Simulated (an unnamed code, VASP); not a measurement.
One calculation of TaGe3W2, two programs

INCAR

```
SYSTEM = TaGe3W2
ALGO = Normal
EDIFF = 1E-6
ENCUT = 520
GGA = PE
ISIF = 2
ISMEAR = 0
LASPH = .TRUE.
LCHARG = .FALSE.
LREAL = .FALSE.
LWAVE = .FALSE.
NBANDS = 50
NELM = 60
PREC = Accurate
SIGMA = 0.1
```

File KPOINTS:

```
k-points
0
G
  4 4 4
  0 0 0
```

The input POSCAR:

```
TaGe3W2
1.0
    3.8394036700      0.0000000000      0.0000000000
    0.0000000000      3.8394036700      0.0000000000
    0.0000000000      0.0000000000      6.3866022600
Ta Ge W
1 3 2
Direct
    0.5000000000      0.5000000000      0.0000000000
    0.0000000000      0.0000000000      0.0000000000
    0.5000000000      0.0000000000      0.6756250300
    0.0000000000      0.5000000000      0.3243749700
    0.5000000000      0.0000000000      0.2671410100
    0.0000000000      0.5000000000      0.7328589900
```

Input for the unnamed code:

```yaml
crystal:
  lattice:
    - [3.83940367, 0.0, 0.0]
    - [0.0, 3.83940367, 0.0]
    - [0.0, 0.0, 6.38660226]
  atoms:
    - { symbol: Ta, position: [0.5, 0.5, 0.0] }
    - { symbol: Ge, position: [0.0, 0.0, 0.0] }
    - { symbol: Ge, position: [0.5, 0.0, 0.67562503] }
    - { symbol: Ge, position: [0.0, 0.5, 0.32437497] }
    - { symbol: W, position: [0.5, 0.0, 0.26714101] }
    - { symbol: W, position: [0.0, 0.5, 0.73285899] }
basis:
  ecutwfc: 420
kpoints:
  mp_grid: { grid: [4, 4, 4] }
hamiltonian:
  xc: pbe
scf:
  occupations: { method: gaussian, width: 0.1 }
  lower_state_search: "off"
output:
  forces: true
  stress: true
  eigenvalues: true
```

Change from the starting cell: species swapped into the Mn3CoAs2 type (P-4m2, No. 115).

Alike in both runs: task single point; functional PBE; k mesh 4 × 4 × 4; occupations gaussian, width 0.1 eV; no spin polarisation.

|  | VASP | unnamed code |
| --- | --- | --- |
| version | VASP 6.6.1 | unnamed code |
| potentials or method | VASP PAW PBE potentials, release 64 (Ta_pv, Ge_d, W_sv) | scalar-relativistic, plane waves, PAW |
| plane-wave cutoff (eV) | 520 | 420 |
| valence electrons in the cell | 81 | 83 |

The unnamed code gave:

```
gap on the k mesh at the Fermi level (eV)                     : none
pressure (GPa)                                                : 24.6
traceless stress, the component that is largest in VASP (GPa) : 10.67
rms of the force components (eV/Å)                            : 1.207
```

Which values does VASP return?

gap on the k mesh at the Fermi level (eV): none; pressure (GPa): 25.0; traceless stress, the component that is largest in VASP (GPa): 10.73; rms of the force components (eV/Å): 1.219.

Atom by atom the forces differ by 0.012 eV/Å (rms over components). A gap of «none» marks a metal or a gap that the smearing closes. VASP's potentials hold 81 valence electrons a cell and the unnamed code's 83, so a difference there can come from the potentials and not from the codes.

The k mesh is coarse, so the values compare programs but aren't converged. Neither program's run includes spin-orbit coupling.

Cost of the runs:

- unnamed code: 6.9 s of wall time on 1 thread of an Arm Neoverse V2, started by `dft run input.yaml --threads 1 --pin off --max-ram 2560MiB --backend cpu --events-out ev --progress --plain --runs-dir out`.

Each time is that of a single run on a host shared with other jobs, which can slow it. A time includes anything else that the run computed. The unnamed code was a development build.
